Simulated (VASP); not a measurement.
# Zn (P6/mmm) in VASP: notebook, part 2 of 2

VASP 6.6.1.

## Step 5: Single point, PBEsol (15.09 Å³/atom)

This run uses another cell than the first one, of 15.09 Å³/atom.

The input, INCAR:

```
SYSTEM = Zn
  ALGO = Normal
  EDIFF = 1E-6
  ENCUT = 520
  GGA = PS
  ISIF = 2
  ISMEAR = -1
  LASPH = .True.
  LCHARG = .True.
  LELF = .True.
  LREAL = .False.
  LVHAR = .True.
  LWAVE = .False.
  NBANDS = 25
  NELM = 60
  PREC = Accurate
  SIGMA = 0.1
```

The input, KPOINTS:

```
k-points
0
Gamma
  10 10 13
  0 0 0
```

The input, POSCAR:

```
Zn
1.0
    4.4090257910      0.0000000000      0.0000000000
   -2.2045128955      3.8183283409      0.0000000000
    0.0000000000      0.0000000000      2.6891946292
Zn
3
Direct
    1.0000000000      0.0000000000      1.0000000000
    0.3333333333      0.6666666667      0.5000000000
    0.6666666667      0.3333333333      0.5000000000
```

The run is started by

```console
$ cat potpaw_PBE.64/Zn/POTCAR > POTCAR
$ mpirun -np 1 vasp_std > vasp.out
```

Run time: 68 s. Hardware: 1 thread of Intel Xeon 8481C, shared host; peak memory 0.22 GiB.

It converged, with:

- Free energy: -4.4370 eV
- Pressure: -2.4 GPa
- Band gap on the k mesh: zero (bands 18 and 19 overlap by 5.14 eV)

Stress tensor (GPa, compression positive):
```
-2.63  0.00  0.00
 0.00 -2.63  0.00
 0.00  0.00 -1.92
```

Levels at points of the mesh, in eV from the Fermi level:
```tsv
k point	band 16	band 17	band 18	band 19	band 20	band 21
(0.00, 0.00, 0.00)	-7.06	0.69	0.69	0.74	0.74	0.96
(0.50, 0.00, 0.00)	-6.92	-6.70	-2.80	-1.00	8.45	8.54
```

Caveat: the PAW data sets were made with another functional, which shifts forces and pressure a little.

## Step 6: Single point, PBEsol (15.67 Å³/atom)

This run uses another cell than the first one, of 15.67 Å³/atom.

The input, INCAR:

```
SYSTEM = Zn
  ALGO = Normal
  EDIFF = 1E-6
  ENCUT = 520
  GGA = PS
  ISIF = 2
  ISMEAR = -1
  LASPH = .TRUE.
  LCHARG = .TRUE.
  LELF = .TRUE.
  LREAL = .FALSE.
  LVHAR = .TRUE.
  LWAVE = .FALSE.
  NBANDS = 25
  NELM = 100
  PREC = Accurate
  SIGMA = 0.1
```

The input, KPOINTS:

```
k-points
0
G
  10 10 13
  0 0 0
```

The input, POSCAR:

```
Zn
1.0
    4.4648421694      0.0000000000      0.0000000000
   -2.2324210847      3.8666667426      0.0000000000
    0.0000000000      0.0000000000      2.7232386816
Zn
3
Direct
    1.0000000000      0.0000000000      1.0000000000
    0.3333333333      0.6666666667      0.5000000000
    0.6666666667      0.3333333333      0.5000000000
```

Potentials or basis: VASP PAW PBE potentials, release 64 (Zn).

The run is started by

```console
$ cat potpaw_PBE.64/Zn/POTCAR > POTCAR
$ mpirun -np 1 vasp_std > vasp.out
```

OUTCAR:

```text
SYSTEM = Zn
   EDIFF = 1E-6
   ENCUT = 520
   GGA = PS
   ISIF = 2
   ISMEAR = -1
   LASPH = .TRUE.
   LREAL = .FALSE.
   NELM = 100
   PREC = Accurate

 ion  position               nearest neighbor table
   1  0.000  0.000  0.000-   2 2.92   3 2.92   2 2.92   3 2.92   3 2.92   3 2.92   2 2.92   2 2.92
                             3 2.92   3 2.92   2 2.92   2 2.92
   2  0.333  0.667  0.500-   3 2.58   3 2.58   3 2.58   1 2.92   1 2.92   1 2.92   1 2.92   1 2.92
                             1 2.92
   3  0.667  0.333  0.500-   2 2.58   2 2.58   2 2.58   1 2.92   1 2.92   1 2.92   1 2.92   1 2.92
                             1 2.92

  LATTYP: Found a hexagonal cell.
[... 870 lines left out ...]
  --------------------------------------------------------------------------------------
  -------------------------------------------------------------------------------------
  Total       -1.5076109     -1.5076109     -1.2771651      0.0000000     -0.0000000      0.0000000
  in kB      -51.3773020    -51.3773020    -43.5240268      0.0000000     -0.0000000      0.0000000
  external PRESSURE =     -48.7595436 kB  Pullay stress =       0.0000000 kB

 VOLUME and BASIS-vectors are now :
 -----------------------------------------------------------------------------
  energy-cutoff  :      520.00
  volume of cell :       47.01
      direct lattice vectors                 reciprocal lattice vectors
     4.464842169  0.000000000  0.000000000     0.223972083  0.129310342  0.000000000
    -2.232421085  3.866666743  0.000000000     0.000000000  0.258620685  0.000000000
     0.000000000  0.000000000  2.723238682     0.000000000  0.000000000  0.367209825

 POSITION                                       TOTAL-FORCE (eV/Angst)
 -----------------------------------------------------------------------------------
      0.00000      0.00000      0.00000        -0.000000      0.000000      0.000000
     -0.00000      2.57778      1.36162         0.000000      0.000000     -0.000000
      2.23242      1.28889      1.36162        -0.000000      0.000000      0.000000
 -----------------------------------------------------------------------------------
    total drift:                                0.000000      0.000000     -0.000000

  FREE ENERGIE OF THE ION-ELECTRON SYSTEM (eV)
  ---------------------------------------------------
  free  energy   TOTEN  =        -4.3963384279 eV

  energy  without entropy=       -4.3625029465  energy(sigma->0) =       -4.37942069
```

OSZICAR:

```text
N       E                     dE             d eps       ncg     rms          rms(c)
DAV:   1     0.194691066448E+03    0.19469E+03   -0.18291E+04  4996   0.227E+03
DAV:   2     0.551063739184E+01   -0.18918E+03   -0.18366E+03  4956   0.357E+02
DAV:   3    -0.469066382901E+01   -0.10201E+02   -0.10123E+02  5429   0.949E+01
DAV:   4    -0.478167687971E+01   -0.91013E-01   -0.90979E-01  5675   0.944E+00
DAV:   5    -0.478181551384E+01   -0.13863E-03   -0.13863E-03  5656   0.320E-01    0.477E+00
DAV:   6    -0.442174613644E+01    0.36007E+00   -0.16835E+00  5752   0.234E+01    0.362E+00
DAV:   7    -0.440502888607E+01    0.16717E-01   -0.62039E-02  5828   0.370E+00    0.187E+00
DAV:   8    -0.439636710390E+01    0.86618E-02   -0.32969E-03  6716   0.732E-01    0.616E-02
DAV:   9    -0.439633398030E+01    0.33124E-04   -0.54343E-04  6057   0.391E-01    0.538E-02
DAV:  10    -0.439633748973E+01   -0.35094E-05   -0.65274E-05  5559   0.241E-01    0.260E-02
DAV:  11    -0.439633888906E+01   -0.13993E-05   -0.11341E-05  5503   0.342E-02    0.421E-03
DAV:  12    -0.439633842793E+01    0.46113E-06   -0.24220E-06  4136   0.683E-02
   1 F= -.43963384E+01 E0= -.43794207E+01  d E =-.338355E-01
```

stdout:

```text
POSCAR found type information on POSCAR Zn
 POSCAR found :  1 types and       3 ions
 scaLAPACK will be used
 -----------------------------------------------------------------------------
|                                                                             |
|                                                                             |
|     You enforced a specific xc type in the INCAR file but a different       |
|     I HOPE YOU KNOW WHAT YOU ARE DOING!                                     |
|                                                                             |
 -----------------------------------------------------------------------------

 LDA part: xc-table for (Slater+PW92), standard interpolation
 POSCAR, INCAR and KPOINTS ok, starting setup
 FFT: planning ... GRIDC
 FFT: planning ... GRID_SOFT
 FFT: planning ... GRID
 WAVECAR not read
 entering main loop
```

Wall time 74 s (1 thread of Intel Xeon 8481C, shared host); peak memory 0.22 GiB.

Results:

- Free energy: -4.3963 eV
- Pressure: -4.9 GPa
- Band gap on the k mesh: zero (bands 18 and 19 overlap by 5.13 eV)

Caveat: the cell stands under tension; the PAW data sets were made with another functional, which shifts forces and pressure a little.

## Step 7: The runs side by side

```csv
cell,gap on the mesh (eV),pressure (GPa)
"a = 4.232, b = 4.232, c = 2.582 Å, angles 90.0, 90.0, 120.0°, 3 atoms",none,8.9
"a = 4.293, b = 4.293, c = 2.618 Å, angles 90.0, 90.0, 120.0°, 3 atoms",none,4.1
"a = 4.352, b = 4.352, c = 2.654 Å, angles 90.0, 90.0, 120.0°, 3 atoms",none,0.3
"a = 4.409, b = 4.409, c = 2.689 Å, angles 90.0, 90.0, 120.0°, 3 atoms",none,-2.4
"a = 4.465, b = 4.465, c = 2.723 Å, angles 90.0, 90.0, 120.0°, 3 atoms",none,-4.9
```

Alike in all rows: task single point; level PBEsol; potentials or basis VASP PAW PBE potentials, release 64 (Zn); no spin polarisation; k mesh 10 × 10 × 13; cutoff (eV) 520; smearing fermi-dirac 0.1 eV.

Caveats: the PAW data sets were made with another functional, which shifts forces and pressure a little; the cell stands under pressure (at least some runs); the cell stands under tension (at least some runs).

Absolute energies hang on the potentials; compare differences alone.
